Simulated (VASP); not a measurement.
Runs of VASP 6.6.1 on ScIn3. The structure is that of space group Pm-3m (No. 221), or close to it. The cells are those of the table. 

| cell | k mesh | gap on the mesh (eV) | pressure (GPa) |
| --- | --- | --- | --- |
| a = 4.465 Å, 4 atoms | 8 × 8 × 8 | none | 1.4 |
| a = 4.495 Å, 4 atoms | 7 × 7 × 7 | none | 0.1 |
| a = 4.434 Å, 4 atoms | 8 × 8 × 8 | none | (a) |
| a = 4.495 Å, 4 atoms | 8 × 8 × 8 | none | 0.1 |
| a = 4.525 Å, 4 atoms | 8 × 8 × 8 | none | -1.1 |
| a = 4.403 Å, 4 atoms | 8 × 8 × 8 | none | 4.7 |

Alike in all rows: task single point; level r2SCAN; potentials or basis VASP PAW PBE potentials, release 64 (Sc_sv, In_d); no spin polarisation; cutoff (eV) 520; smearing fermi-dirac 0.1 eV.

**Question.** Estimate the missing entries.

**Answer.** (a) 3.0.

Caveats: the PAW data sets were made with another functional, which shifts forces and pressure a little; spin-orbit coupling is left out, which moves the levels of the heavy elements; the cell stands under pressure (at least some runs).

A k mesh can miss the band edges, and the runs leave out spin-orbit coupling on In.

A gap of «none» marks levels without a gap at the run's occupations.

Cost: 6 timed runs behind this (r2SCAN single point; inputs of 4 atoms) took 4.3 to 5.9 min of wall time each (median 4.9 min), on one MPI rank of Intel Xeon Platinum 8488C (Sapphire Rapids). Launch command: `mpirun -np 1 vasp_std > vasp.out`. The hosts were shared with other jobs, which can slow a run.
